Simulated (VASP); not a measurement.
CaRu:

```
Ca Ru
1.0
     3.39745    0.00000    0.00000
    -1.69872    2.94228    0.00000
     0.00000    0.00000    5.54803
Ca Ru
1 1
Cartesian
  0.0000 1.9615 0.0000
  1.6987 0.9808 2.7740
```

- Program: VASP 6.6.1
- Task: relaxation of cell and atoms
- Functional: PBE
- Potentials or basis: VASP PAW PBE potentials, release 64 (Ca_sv, Ru_pv)
- Cutoff: 500 eV
- k mesh: 6 × 6 × 4
- Occupations: gaussian, width 0.1 eV
- Spin: no spin polarisation

At the start: pressure -13.1 GPa; volume 27.73 Å³/atom.

Task: Where does the relaxation end?

Result: Over 3 steps the energy falls by 534.9 meV/atom and the volume is 19.60 Å³/atom (-29.3 %); space group P-6m2 (No. 187, to 0.1 Å) before and after.

Step by step:
| step | energy change (eV) | largest force (eV/Å) | pressure (GPa) | volume (Å³) |
| --- | --- | --- | --- | --- |
| 1 | 0.0000 | 0.0000 | -13.07 | 55.46 |
| 2 | -1.0696 | 0.0000 | 0.30 | 39.08 |
| 3 | -1.0698 | 0.0000 | 0.02 | 39.21 |

Final structure:
```
Ca Ru
1.0
     3.12842    0.00000    0.00000
    -1.56421    2.70929    0.00000
     0.00000    0.00000    4.62590
Ca Ru
1 1
Cartesian
  0.0000 1.8062 0.0000
  1.5642 0.9031 2.3130
```

Caveat: the volume moved by over 15 % at a fixed basis, so the end points are rough.

Time and hardware: the PBE cell relaxation behind this (2 atoms in its input) took 61 s of wall time on one MPI rank of Intel Xeon 8481C. The command was `mpirun -np 1 vasp_std > vasp.out`. The host was shared with other jobs, which can slow a run.
